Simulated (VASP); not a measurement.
Si: single point with PBE

The system is Si.

```
Si
1.0
    -3.77846    3.77846    3.77846
     3.77846   -3.77846    3.77846
     3.77846    3.77846   -3.77846
Si
12
Cartesian
  1.7493 2.9019 -1.1623
  1.1623 5.5278 0.8766
  4.6550 2.6161 2.0291
  2.9019 1.1623 2.0291
  5.5278 0.8766 1.1623
  0.8766 1.1623 5.5278
  1.1623 2.0291 2.9019
  -1.1623 1.7493 2.9019
  2.0291 2.9019 1.1623
  2.6161 2.0291 4.6550
  2.9019 -1.1623 1.7493
  2.0291 4.6550 2.6161
```

The cell was generated, and may not be a known phase.

| Property | Result |
| --- | --- |
| Program | VASP 6.6.1 |
| Task | single point |
| Functional | PBE |
| Potentials or basis | VASP PAW PBE potentials, release 64 (Si) |
| Cutoff | 500 eV |
| k mesh | 4 × 4 × 4 |
| Occupations | gaussian, width 0.1 eV |
| Spin | no spin polarisation |
| Dipole correction | no |
| Further INCAR settings | ALGO = Normal; EDIFF = 1e-06; NBANDS = 36 |

| Item | Value |
| --- | --- |
| Pressure | 23.5 GPa |
| Largest force | 4.813 eV/Å |
| Band gap on the k mesh | zero (bands 24 and 25 overlap by 1.00 eV) |

Forces in eV/Å, atoms in the order of the input:
```
Si   0.002  2.643  4.023
Si  -4.023  0.002 -2.643
Si  -2.643  4.023 -0.002
Si   2.643 -4.023 -0.002
Si   0.002 -2.643 -4.023
Si  -2.643 -4.023  0.002
Si  -4.023 -0.002  2.643
Si   4.023  0.002  2.643
Si  -0.002  2.643 -4.023
Si   4.023 -0.002 -2.643
Si   2.643  4.023  0.002
Si  -0.002 -2.643  4.023
```

Levels at points of the mesh, in eV from the Fermi level:
| k point | band 21 | band 22 | band 23 | band 24 | band 25 | band 26 | band 27 | band 28 |
| --- | --- | --- | --- | --- | --- | --- | --- | --- |
| (0.00, 0.00, 0.00) | -0.94 | -0.94 | -0.82 | -0.82 | -0.82 | 0.94 | 0.94 | 2.48 |
| (0.50, 0.00, 0.00) | -1.43 | -1.36 | -0.94 | 0.06 | 0.25 | 0.84 | 1.53 | 1.73 |
| (0.50, 0.50, 0.50) | -2.30 | -1.48 | -0.80 | -0.78 | -0.78 | -0.78 | 0.41 | 0.41 |

Wall time 2.3 min on 1 thread of Intel Xeon 8481C, on a shared host, peak memory 0.3 GiB.

Caveat: the cell stands under pressure; forces of over 1 eV/Å act on the atoms, so gaps and moduli don't describe the material at rest.
